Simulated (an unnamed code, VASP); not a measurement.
# Mg: VASP beside the unnamed code

Contents of INCAR:

```
  PREC = Accurate
  ENCUT = 520
  EDIFF = 1E-7
  ISMEAR = -1
  SIGMA = 0.05
  LREAL = False
  LASPH = True
  NELM = 100
  ALGO = Normal
  ISIF = 2
  LWAVE = False
  LCHARG = True
  GGA = PS
  LELF = True
  LVHAR = True
  NBANDS = 12
```

Contents of KPOINTS:

```
Automatic mesh
0
Gamma
  10 10 3
```

The input POSCAR:

```
Mg
1.0
    3.1119747816      0.0000000000      0.0000000000
   -1.5559873908      2.6950492168      0.0000000000
    0.0000000000      0.0000000000     10.1082138827
Mg
4
Direct
    0.6666666667      0.3333333333      0.7500000000
    0.0000000000      0.0000000000      0.5000000000
    0.3333333333      0.6666666667      0.2500000000
    0.0000000000      0.0000000000      0.0000000000
```

File input.yaml:

```yaml
crystal:
  lattice:
    - [3.1119747816, 0.0, 0.0]
    - [-1.5559873908, 2.6950492168, 0.0]
    - [0.0, 0.0, 10.1082138827]
  atoms:
    - { symbol: Mg, position: [0.6666666667, 0.3333333333, 0.75] }
    - { symbol: Mg, position: [0.0, 0.0, 0.5] }
    - { symbol: Mg, position: [0.3333333333, 0.6666666667, 0.25] }
    - { symbol: Mg, position: [0.0, 0.0, 0.0] }
kpoints:
  mp_grid: { grid: [10, 10, 3] }
scf:
  occupations: { method: fermi_dirac, width: 0.05 }
hamiltonian:
  xc: pbesol
  pseudopotentials: { kind: all_electron, lapw: { basis_error: 0.001 } }
output:
  forces: true
  stress: true
  eigenvalues: true
```

Change from the starting cell: volume scaled by 0.94.

Alike in both runs: task single point; functional PBEsol; k mesh 10 × 10 × 3; occupations fermi-dirac, width 0.05 eV; no spin polarisation.

|  | VASP | unnamed code |
| --- | --- | --- |
| version | VASP 6.6.1 | unnamed code |
| potentials or method | VASP PAW PBE potentials, release 64 (Mg), cutoff 520 eV | all-electron LAPW, scalar-relativistic |

The unnamed code gave:

- gap on the k mesh at the Fermi level (eV): none
- pressure (GPa): 2.7
- traceless stress, the component that is largest in VASP (GPa): 0.43

Question: Estimate VASP's values.

Answer: gap on the k mesh at the Fermi level (eV): none; pressure (GPa): 2.7; traceless stress, the component that is largest in VASP (GPa): 0.42.

VASP's potentials were made for PBE, not for PBEsol. A gap of «none» marks a metal or a gap that the smearing closes. The unnamed code ran all-electron here, and VASP with PAW potentials.

Run times:

- unnamed code: 4.3 s of wall time on 2 threads of an Arm Neoverse N1, started by `dft run input.yaml --threads 2 --pin off --max-ram 8192MiB --backend cpu --events-out ev --progress --plain --runs-dir out`.

Each run was timed once on a shared host, so it is rough. A time includes anything else that the run computed. The unnamed code was a development build. These times show the scale of the cost.
